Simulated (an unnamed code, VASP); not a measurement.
GdMn in VASP and in the unnamed code

The input INCAR:

```
PREC     = Accurate       # precision mode
ENCUT    = 690            # plane-wave cutoff, eV
EDIFF    = 1E-6           # SCF threshold, eV
ISMEAR   = 0              # smearing method
SIGMA    = 0.05           # smearing width, eV
LREAL    = F              # projectors in reciprocal space
LASPH    = T              # aspherical terms in the spheres
NELM     = 300            # most SCF steps
ALGO     = All            # electronic algorithm
ISIF     = 2              # what is computed and relaxed
LWAVE    = F              # write WAVECAR
LCHARG   = T              # write CHGCAR
ISPIN    = 2              # spin polarisation
MAGMOM   = 7.9 -3.67      # initial moments
LORBIT   = 11             # projections on sites
LMAXMIX  = 6              # l up to which the mixer works
GGA      = PS             # functional
LVHAR    = T            
NBANDS   = 26             # bands
GGA_COMPAT= F            
ISEARCH  = 1            
KPAR     = 4
```

KPOINTS

```
regular mesh
0
Gamma
  10 10 10
```

File POSCAR:

```
GdMn
1.0
    3.4475309497      0.0000000000      0.0000000000
    0.0000000000      3.4475309497      0.0000000000
    0.0000000000      0.0000000000      3.4475309497
Gd Mn
1 1
Direct
    0.0000000000      0.0000000000      0.0000000000
    0.5000000000      0.5000000000      0.5000000000
```

Input for the unnamed code:

```yaml
crystal:
  lattice:
    - [3.4475309497, 0.0, 0.0]
    - [0.0, 3.4475309497, 0.0]
    - [0.0, 0.0, 3.4475309497]
  atoms:
    - { symbol: Gd, position: [0.0, 0.0, 0.0], spin: 7.9 }
    - { symbol: Mn, position: [0.5, 0.5, 0.5], spin: -3.67 }
basis:
  ecutwfc: 420
  ecutrho_ratio: 4
kpoints:
  mp_grid: { grid: [10, 10, 10] }
hamiltonian:
  xc: pbesol
scf:
  occupations: { method: gaussian, width: 0.05 }
output:
  forces: true
  stress: true
  eigenvalues: true
  populations: true
magnetization:
  spin_polarized: true
```

Alike in both runs: task single point; functional PBEsol; k mesh 10 × 10 × 10; occupations gaussian, width 0.05 eV; collinear spin.

|  | VASP | unnamed code |
| --- | --- | --- |
| version | VASP 6.6.1 | unnamed code |
| potentials or method | VASP PAW PBE potentials, release 64 (Gd, Mn_pv) | scalar-relativistic, plane waves, PAW |
| plane-wave cutoff (eV) | 690 | 420 |
| valence electrons in the cell | 31 | 33 |

|  | VASP | unnamed code | unnamed code less VASP |
| --- | --- | --- | --- |
| gap on the k mesh at the Fermi level (eV) | none | none | - |
| pressure (GPa) | 0.1 | 0.0 | -0.08 |
| net moment per atom (μB) | 2.07 | 2.07 | -0.005 |
| size of the moment on the site where the two differ most (μB) | 6.99 | 7.17 | +0.177 |

VASP's potentials were made for PBE, not for PBEsol. Site moments also hang on the region over which each program counts them. A gap of «none» marks a metal or a gap that the smearing closes. The functional is the same, so the differences come from potentials, cutoffs and numerics. VASP's potentials hold 31 valence electrons a cell and the unnamed code's 33, so a difference there can come from the potentials and not from the codes. The unnamed code's warnings: given moment on shells.

Spin-orbit coupling is off throughout.

How long it took:

|  | VASP | unnamed code |
| --- | --- | --- |
| wall time | not given | 7.8 s |
| run on | 4 cores (one MPI rank each) | 4 threads |
| processor | Intel Xeon Platinum 8375C (Ice Lake) | Arm Neoverse N1 |
| launch command | `mpirun -np 4 vasp_std > vasp.out` | `dft run input.yaml --threads 4 --pin off --max-ram 4096MiB --backend cpu --events-out ev --progress --plain --runs-dir out` |

Each run was timed once on a shared host, so it is rough. A time includes anything else that the run computed. The unnamed code was a development build. These times show the scale of the cost.
